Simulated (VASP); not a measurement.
GaC2N: single point with PBE

GaC2N:

```xyz
4
Lattice="2.8509 0.0000 0.0000 0.0000 2.7239 0.0000 0.0000 0.0000 4.4087" Properties=species:S:1:pos:R:3 pbc="T T T"
Ga    1.4254    0.0000    0.5317
C     0.0000    0.0000    3.5857
C     0.0000    1.3619    2.8195
N     1.4254    1.3619    1.8848
```

| Property | Result |
| --- | --- |
| Program | VASP 6.6.1 |
| Task | single point |
| Functional | PBE |
| Potentials or basis | VASP PAW PBE potentials, release 64 (Ga_d, C, N) |
| Cutoff | 600 eV |
| k mesh | 6 × 6 × 5 |
| Occupations | methfessel-paxton, width 0.0257 eV |
| Spin | no spin polarisation |

```yaml
Pressure: -0.3 GPa
Largest_force: 0.027 eV/Å
Band_gap_on_the_k_mesh: zero (bands 13 and 14 overlap by 0.26 eV)
```

Forces on the atoms (eV/Å):
```
Ga   0.000  0.000 -0.012
C    0.000  0.000  0.027
C    0.000  0.000 -0.013
N    0.000  0.000 -0.002
```

Stress tensor (GPa, compression positive):
```
-0.36  0.00  0.00
 0.00 -0.15  0.00
 0.00  0.00 -0.35
```

Levels at points of the mesh, in eV from the Fermi level:
```
           k point  band 10  band 11  band 12  band 13  band 14  band 15  band 16  band 17
(0.00, 0.00, 0.00)    -6.58    -2.47    -1.34    -0.25    -0.21     3.32     4.56     4.90
(0.50, 0.00, 0.00)    -7.05    -6.21    -5.59    -1.97     4.04     5.47     5.72     6.97
(0.00, 0.50, 0.00)    -6.98    -6.73    -5.79     0.00     1.02     3.46     4.30     5.16
(0.50, 0.50, 0.00)    -7.74    -6.55    -4.95    -3.86     0.27     2.66     2.80     4.30
```

It took 28 s on 1 thread of Intel Xeon 8481C (shared host), peak memory 0.18 GiB.

Caveat: the k points lie up to 0.38 Å⁻¹ apart; semilocal functionals underestimate gaps, and a narrow one can read as zero.
